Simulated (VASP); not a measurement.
# Ag (P6_3/mmc) in VASP: notebook

Ag is run at these levels: PBEsol; tasks: single point, relaxation of cell and atoms.

Program: VASP 6.6.1. These are calculated values, not measurements. Logs are shortened: lines on timing, memory, paths and dates and some standing lists are left out, and cuts for length are marked.

### 1 The cell of the first run

Symmetry: P6_3/mmc, No. 194, hexagonal system. Conventional cell: a = 2.868 Å, b = 2.868 Å, c = 4.688 Å, α = 90.00°, β = 90.00°, γ = 120.00°. Ag (site symmetry -6m2) has 12 Ag at 2.87 Å within 3.8 Å.

This isn't the form of Ag at room conditions, which is fcc.

### 2 Single point, PBEsol

The input, INCAR:

```
ALGO     = Fast           # electronic algorithm
EDIFF    = 1E-6           # SCF threshold, eV
ENCUT    = 520            # plane-wave cutoff, eV
GGA      = PS             # functional
ISIF     = 2              # what is computed and relaxed
ISMEAR   = 0              # smearing method
LASPH    = True           # aspherical terms in the spheres
LCHARG   = True           # write CHGCAR
LELF     = True           # ELF
LREAL    = False          # projectors in reciprocal space
LVHAR    = True         
LWAVE    = False          # write WAVECAR
NBANDS   = 18             # bands
NELM     = 80             # most SCF steps
PREC     = Accurate       # precision mode
SIGMA    = 0.1            # smearing width, eV
```

The input, KPOINTS:

```
k-points
0
Gamma
  18 18 10
```

The input, POSCAR:

```
Ag
1.0
    2.8675367413      0.0000000000      0.0000000000
   -1.4337683706      2.4833596642      0.0000000000
    0.0000000000      0.0000000000      4.6884767974
Ag
2
Direct
    0.3333333333      0.6666666667      0.2500000000
    0.6666666667      0.3333333333      0.7500000000
```

Potentials or basis: VASP PAW PBE potentials, release 64 (Ag).

On the command line:

```bash
$ cat potpaw_PBE.64/Ag/POTCAR > POTCAR
$ mpirun -np 1 vasp_std > vasp.out
```

OUTCAR:

```text
EDIFF = 1E-6
   ENCUT = 520
   GGA = PS
   ISIF = 2
   ISMEAR = 0
   LASPH = True
   LREAL = False
   NELM = 80
   PREC = Accurate

 ion  position               nearest neighbor table
   1  0.333  0.667  0.250-   2 2.87   2 2.87   2 2.87   2 2.87   2 2.87   2 2.87
   2  0.667  0.333  0.750-   1 2.87   1 2.87   1 2.87   1 2.87   1 2.87   1 2.87

  LATTYP: Found a hexagonal cell.
 ALAT       =     2.8675367413
 C/A-ratio  =     1.6350189101

  Lattice vectors:

 A1 = (   2.8675367413,   0.0000000000,   0.0000000000)
 A2 = (  -1.4337683706,   2.4833596642,   0.0000000000)
 A3 = (   0.0000000000,   0.0000000000,   4.6884767974)

Analysis of symmetry for initial positions (statically):
=====================================================================
 Subroutine PRICEL returns:
 Original cell was already a primitive cell.

 Routine SETGRP: Setting up the symmetry group for a
 hexagonal supercell.

 Subroutine GETGRP returns: Found 24 space group operations
 (whereof 12 operations were pure point group operations)
 out of a pool of 24 trial point group operations.

The static configuration has the point symmetry D_3d.
 The point group associated with its full space group is D_6h.

Analysis of symmetry for dynamics (positions and initial velocities):
=====================================================================
 Subroutine PRICEL returns:
 Original cell was already a primitive cell.

 Routine SETGRP: Setting up the symmetry group for a
 hexagonal supercell.

 Subroutine GETGRP returns: Found 24 space group operations
 (whereof 12 operations were pure point group operations)
 out of a pool of 24 trial point group operations.

The dynamic configuration has the point symmetry D_3d.
 The point group associated with its full space group is D_6h.

 Subroutine INISYM returns: Found 24 space group operations
 (whereof 12 operations are pure point group operations),
 and found     1 'primitive' translations

----------------------------------------------------------------------------------------

                                     Primitive cell

  volume of cell :      33.3872

  direct lattice vectors                    reciprocal lattice vectors
     2.867536741  0.000000000  0.000000000     0.348731364  0.201340147  0.000000000
    -1.433768371  2.483359664  0.000000000     0.000000000  0.402680294  0.000000000
     0.000000000  0.000000000  4.688476797     0.000000000  0.000000000  0.213288887

  length of vectors
     2.867536741  2.867536741  4.688476797     0.402680294  0.402680294  0.213288887

  position of ions in fractional coordinates (direct lattice)
     0.333333333  0.666666667  0.250000000
     0.666666667  0.333333333  0.750000000

  ion indices of the primitive-cell ions
   primitive index   ion index
                 1           1
                 2           2

----------------------------------------------------------------------------------------

 KPOINTS: k-points

Automatic generation of k-mesh.
 Grid dimensions read from file:
 generate k-points for:   18   18   10

 Generating k-lattice:

  Cartesian coordinates                     Fractional coordinates (reciprocal lattice)
     0.019373965  0.011185564  0.000000000     0.055555556  0.000000000  0.000000000
     0.000000000  0.022371127  0.000000000     0.000000000  0.055555556  0.000000000
     0.000000000  0.000000000  0.021328889     0.000000000  0.000000000  0.100000000

  Length of vectors
     0.022371127  0.022371127  0.021328889

  Shift w.r.t. Gamma in fractional coordinates (k-lattice)
     0.000000000  0.000000000  0.000000000

 Subroutine IBZKPT returns following result:
 ===========================================

 Found    222 irreducible k-points:

 Following reciprocal coordinates:
            Coordinates               Weight
  0.000000  0.000000  0.000000      1.000000
  0.055556  0.000000  0.000000      6.000000
  0.111111  0.000000  0.000000      6.000000
  0.166667 -0.000000  0.000000      6.000000
  0.222222  0.000000  0.000000      6.000000
  0.277778  0.000000  0.000000      6.000000
[... 16 lines left out ...]
  0.333333  0.111111  0.000000     12.000000
  0.388889  0.111111  0.000000     12.000000
 [... further k-points ...]
   k-points           NKPTS =    222   k-points in BZ     NKDIM =    222   number of bands    NBANDS=     18
   number of dos      NEDOS =    301   number of ions     NIONS =      2
   total plane-waves  NPLWV =  20736
   dimension x,y,z NGX =    24 NGY =   24 NGZ =   36
   dimension x,y,z NGXF=    48 NGYF=   48 NGZF=   72
   ions per type =               2
   NGX,Y,Z   is equivalent  to a cutoff of  13.91, 13.91, 12.77 a.u.
   NGXF,Y,Z  is equivalent  to a cutoff of  27.83, 27.83, 25.53 a.u.
 SYSTEM =  unknown system
   PREC   = accura    normal or accurate (medium, high low for compatibility)
   ISTART =      0    job   : 0-new  1-cont  2-samecut
   ICHARG =      2    charge: 1-file 2-atom 10-const
   ISPIN  =      1    spin polarized calculation?
   LNONCOLLINEAR =      F non collinear calculations
   LSORBIT =      F    spin-orbit coupling
   LASPH  =      T    aspherical Exc in radial PAW
   ENCUT  =  520.0 eV  38.22 Ry    6.18 a.u.   5.33  5.33  8.72*2*pi/ulx,y,z
   NELM   =     80;   NELMIN=  2; NELMDL= -5     # of ELM steps
   EDIFF  = 0.1E-05   stopping-criterion for ELM
   LREAL  =      F    real-space projection
   EDIFFG = 0.1E-04   stopping-criterion for IOM
   NSW    =      0    number of steps for IOM
   IBRION =     -1    ionic relax: 0-MD 1-quasi-New 2-CG
   NFREE  =      0    steps in history (QN), initial steepest desc. (CG)
   ISIF   =      2    stress and relaxation
   ISYM   =      2    0-nonsym 1-usesym 2-fastsym
   POTIM  = 0.5000    time-step for ionic-motion
   TEBEG  =    0.0;   TEEND  =   0.0 temperature during run
   PSTRESS=    0.0 pullay stress
   NELECT =      22.0000    total number of electrons
   NUPDOWN=      -1.0000    fix difference up-down
   EMIN   =  10.00;   EMAX   =-10.00  energy-range for DOS
   EFERMI =   0.00;   METHOD = LEGACY
   ISMEAR =     0;   SIGMA  =   0.10  broadening in eV -4-tet -1-fermi 0-gaus
   EFERMI_NEDOS =   21; number of points for ismear=-14 and -15
   IALGO  =     68    algorithm
   IMIX   =      4    mixing-type and parameters
     AMIX     =   0.40;   BMIX     =  1.00
     AMIX_MAG =   1.60;   BMIX_MAG =  1.00
  volume/ion in A,a.u.               =      16.69       112.65
  Fermi-wavevector in a.u.,A,eV,Ry     =   1.424587  2.692079 27.612312  2.029448
  Thomas-Fermi vector in A             =   2.545062
   LORBIT       =      0    0 simple, 1 ext, 2 COOP (PROOUT), +10 PAW based schemes
   GGA     = PS    functional components
   LHFCALC =     F    Hartree Fock is set to
   AEXX    =    0.0000 exact exchange contribution
   IVDW    =     0    specifies the selected vdW correction
   LEPSILON=     F    determine dielectric tensor
   LRPA    =     F    only Hartree local field effects (RPA)
 non-spin polarized calculation
 RMM-DIIS sequential band-by-band and
 Gauss-broadening in eV      SIGMA  =   0.10
  energy-cutoff  :      520.00
  volume of cell :       33.39
 maximum number of plane-waves:       917
 NGX is ok and might be reduce to    24
   NGX = 11   NGY = 11   NGZ = 17

 number of electron      21.9999997 magnetization

 Free energy of the ion-electron system (eV)
  ---------------------------------------------------
  ext. energy  EPLUGINS =         0.00000000
  ---------------------------------------------------
  free energy    TOTEN  =        -6.60541692 eV

  energy without entropy =       -6.60084932  energy(sigma->0) =       -6.60313312

 E-fermi :   8.4826     XC(G=0): -12.5375

 val. band max:        8.4763294383   @ k =   0.3889   0.1111   0.3000
 cond. band min:       8.4929284748   @ k =   0.3889   0.0556   0.5000
 fundamental gap:      0.0165990366
 Fermi energy:         8.4825592103

 k-point     1 :       0.0000    0.0000    0.0000
  band No.  band energies     occupation
      1       0.5402      2.00000
      2       1.9990      2.00000
      3       3.6706      2.00000
      4       3.7751      2.00000
      5       3.7751      2.00000
      6       4.0252      2.00000
[... 10 lines left out ...]
     17      27.0266      0.00000
     18      27.0266      0.00000

 k-point     2 :       0.0556    0.0000    0.0000
  band No.  band energies     occupation
      1       0.6278      2.00000
      2       2.0518      2.00000
      3       3.6071      2.00000
      4       3.8229      2.00000
      5       3.8343      2.00000
      6       4.0058      2.00000
[... 10 lines left out ...]
     17      26.3164      0.00000
     18      27.1574      0.00000

 k-point     3 :       0.1111    0.0000    0.0000
  band No.  band energies     occupation
      1       0.8834      2.00000
      2       2.1960      2.00000
      3       3.4946      2.00000
      4       3.9052      2.00000
      5       3.9626      2.00000
      6       4.0013      2.00000
[... 10 lines left out ...]
     17      26.4480      0.00000
     18      27.5708      0.00000

 k-point     4 :       0.1667   -0.0000    0.0000
  band No.  band energies     occupation
      1       1.2796      2.00000
      2       2.3796      2.00000
      3       3.3914      2.00000
      4       3.8527      2.00000
      5       3.9012      2.00000
      6       4.1734      2.00000
[... 375 lines left out ...]
      4       3.6602      2.00000
      5       3.7095      2.00000
      6       4.0026      2.00000
[... 10 lines left out ...]
     17      22.3712      0.00000
     18      24.4877      0.00000

 k-point    23 :       0.3333    0.1111    0.0000
  band No.  band energies     occupation
      1       2.3677      2.00000
      2       2.6110      2.00000
      3       2.6295      2.00000
      4       3.6655      2.00000
      5       4.0187      2.00000
      6       4.0885      2.00000
[... 10 lines left out ...]
     17      20.8212      0.00000
     18      24.0139      0.00000

 k-point    24 :       0.3889    0.1111    0.0000
  band No.  band energies     occupation
      1       2.2843      2.00000
      2       2.5042      2.00000
      3       2.5980      2.00000
      4       3.6471      2.00000
      5       4.0048      2.00000
      6       4.2113      2.00000
[... 10 lines left out ...]
     17      19.7099      0.00000
     18      23.7289      0.00000

 [... further k-points ...]

------------------------ aborting loop because EDIFF is reached ----------------------------------------

  FORCE on cell =-STRESS in cart. coord.  units (eV):
  Direction    XX          YY          ZZ          XY          YZ          ZX
  --------------------------------------------------------------------------------------
  -------------------------------------------------------------------------------------
  Total       -0.0601156     -0.0601156     -0.0438014     -0.0000000     -0.0000000      0.0000000
  in kB       -2.8848104     -2.8848104     -2.1019311     -0.0000000     -0.0000000      0.0000000
  external PRESSURE =      -2.6238507 kB  Pullay stress =       0.0000000 kB

 VOLUME and BASIS-vectors are now :
 -----------------------------------------------------------------------------
  energy-cutoff  :      520.00
  volume of cell :       33.39
      direct lattice vectors                 reciprocal lattice vectors
     2.867536741  0.000000000  0.000000000     0.348731364  0.201340147  0.000000000
    -1.433768371  2.483359664  0.000000000     0.000000000  0.402680294  0.000000000
     0.000000000  0.000000000  4.688476797     0.000000000  0.000000000  0.213288887

 POSITION                                       TOTAL-FORCE (eV/Angst)
 -----------------------------------------------------------------------------------
     -0.00000      1.65557      1.17212        -0.000000      0.000000      0.000000
      1.43377      0.82779      3.51636         0.000000     -0.000000      0.000000
 -----------------------------------------------------------------------------------
    total drift:                                0.000000     -0.000000      0.000000

  FREE ENERGIE OF THE ION-ELECTRON SYSTEM (eV)
  ---------------------------------------------------
  free  energy   TOTEN  =        -6.6054169165 eV

  energy  without entropy=       -6.6008493202  energy(sigma->0) =       -6.60313312
```

It took 1.8 min on 1 thread of Intel Xeon Platinum 8259CL at 2.50GHz (Skylake/Cascade Lake), shared host; peak memory 0.23 GiB.

Results:

| Property | Result |
| --- | --- |
| Free energy | -6.6054 eV |
| Pressure | -0.3 GPa |
| Band gap on the k mesh | zero (bands 11 and 12 overlap by 7.52 eV) |

Caveat: the PAW data sets were made with another functional, which shifts forces and pressure a little.

### 3 Relaxation of cell and atoms, PBEsol

This run uses another cell than the first one, of 16.75 Å³/atom.

The input, INCAR:

```
PREC     = Accurate       # precision mode
ENCUT    = 600            # plane-wave cutoff, eV
EDIFF    = 1E-6           # SCF threshold, eV
ISMEAR   = 0              # smearing method
SIGMA    = 0.1            # smearing width, eV
LREAL    = F              # projectors in reciprocal space
LASPH    = T              # aspherical terms in the spheres
NELM     = 60             # most SCF steps
ALGO     = Fast           # electronic algorithm
ISIF     = 3              # what is computed and relaxed
LWAVE    = F              # write WAVECAR
LCHARG   = F              # write CHGCAR
GGA      = PS             # functional
IBRION   = 2              # ionic algorithm
NSW      = 80             # ionic steps
EDIFFG   = -0.01          # ionic threshold
```

The input, KPOINTS:

```
regular mesh
0
Gamma
  18 18 10
```

The input, POSCAR:

```
Ag
1.0
    2.8744896841      0.0000000000      0.0000000000
   -1.4372448420      2.4893810893      0.0000000000
    0.0000000000      0.0000000000      4.6823587349
Ag
2
Direct
    0.3333333333      0.6666666667      0.2500000000
    0.6666666667      0.3333333333      0.7500000000
```

Potentials or basis: VASP PAW PBE potentials, release 64 (Ag).

On the command line:

```bash
$ cat potpaw_PBE.64/Ag/POTCAR > POTCAR
$ mpirun -np 1 vasp_std > vasp.out
```

Wall time 4.3 min (1 thread of Intel Xeon Platinum 8259CL at 2.50GHz (Skylake/Cascade Lake), shared host); peak memory 0.25 GiB.

The run converged. Its results:

| Item | Value |
| --- | --- |
| Free energy | -6.6057 eV |
| Relaxed volume | 16.66 Å³/atom |
| Relaxed cell | a = 2.865 Å, b = 2.865 Å, c = 4.690 Å, α = 90.00°, β = 90.00°, γ = 120.00° |
| Space group after relaxing (to 0.1 Å) | P6_3/mmc (No. 194) |
| Energy gained by relaxing | 0.2 meV/atom |
| Ionic steps | 5 |
| Pressure after relaxing | 0.0 GPa |
| Band gap on the k mesh | zero (bands 11 and 12 overlap by 7.53 eV) |

The path:
```csv
step,energy change (eV),largest force (eV/Å),pressure (GPa),volume (Å³)
1,0.0000,0.0000,-0.71,33.51
2,-0.0001,0.0000,0.73,33.15
3,-0.0004,0.0000,0.05,33.32
4,-0.0005,0.0000,0.02,33.32
5,-0.0005,0.0000,0.00,33.33
```

Final structure:
```xyz
2
Lattice="2.8647 0.0000 0.0000 -1.4324 2.4809 0.0000 0.0000 0.0000 4.6896" Properties=species:S:1:pos:R:3 pbc="T T T"
Ag    0.0000    1.6539    1.1724
Ag    1.4324    0.8270    3.5172
```

Levels at points of the mesh, in eV from the Fermi level:
| k point | band 9 | band 10 | band 11 | band 12 | band 13 | band 14 |
| --- | --- | --- | --- | --- | --- | --- |
| (0.00, 0.00, 0.00) | -4.09 | -3.03 | -3.03 | -0.50 | 3.72 | 15.74 |
| (0.50, 0.00, 0.00) | -2.83 | -2.74 | 0.12 | 1.64 | 6.98 | 7.24 |
| (0.00, 0.00, 0.50) | -3.36 | -3.36 | -3.36 | -3.36 | 11.28 | 11.28 |
| (0.50, 0.00, 0.50) | -2.80 | -2.80 | 0.73 | 0.73 | 4.75 | 4.75 |

Caveat: the PAW data sets were made with another functional, which shifts forces and pressure a little.
